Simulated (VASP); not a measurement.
Input of a VASP 6.6.1 run:

File INCAR:

```
PREC = Accurate
ENCUT = 600
EDIFF = 1E-6
ISMEAR = 0
SIGMA = 0.02
LREAL = F
LASPH = T
NELM = 120
ALGO = Normal
ISIF = 2
LWAVE = F
LCHARG = F
GGA = PE
NBANDS = 60
GGA_COMPAT = F
```

The input KPOINTS:

```
regular mesh
0
Gamma
  6 6 2
```

POSCAR

```
ZrO2
1.0
    3.9102626419      0.0000000000      0.0000000000
    0.0000000000      3.9102626419      0.0000000000
    0.0000000000      0.0000000000     11.2031566837
Zr O
4 8
Direct
    0.0000000000      0.0000000000      0.0000000000
    0.0000000000      0.5000000000      0.2500000000
    0.5000000000      0.5000000000      0.5000000000
    0.5000000000      0.0000000000      0.7500000000
    0.5000000000      0.5000000000      0.3035971659
    0.0000000000      0.0000000000      0.1964028341
    0.0000000000      0.5000000000      0.4464028341
    0.0000000000      0.5000000000      0.0535971659
    0.0000000000      0.0000000000      0.8035971659
    0.5000000000      0.5000000000      0.6964028341
    0.5000000000      0.0000000000      0.9464028341
    0.5000000000      0.0000000000      0.5535971659
```

Potentials or basis: VASP PAW PBE potentials, release 64 (Zr_sv, O).

The run is started by

```console
$ cat potpaw_PBE.64/Zr_sv/POTCAR potpaw_PBE.64/O/POTCAR > POTCAR
$ mpirun -np 1 vasp_std > vasp.out
```

Q: What does it give for the pressure?

A: 5.0 GPa.

Q: What does it give for the band gap on the k mesh?

A: 4.28 eV.

Q: Predict the largest force.

A: 0.006 eV/Å.

Stress tensor (GPa, compression positive):
```
7.39 0.00 0.00
0.00 7.39 0.00
0.00 0.00 0.08
```

Caveat: the cell differs from its parent crystal (biaxial strain in the a-b plane: -3.0 %, then relaxed in part); the stress differs along the axes, from 0 to 7 GPa. A k mesh can miss the band edges.

The PBE single point behind this (12 atoms in its input) took 3.3 min (wall time) on one MPI rank of virtual AMD Turin. The host was shared, so the time is rough.
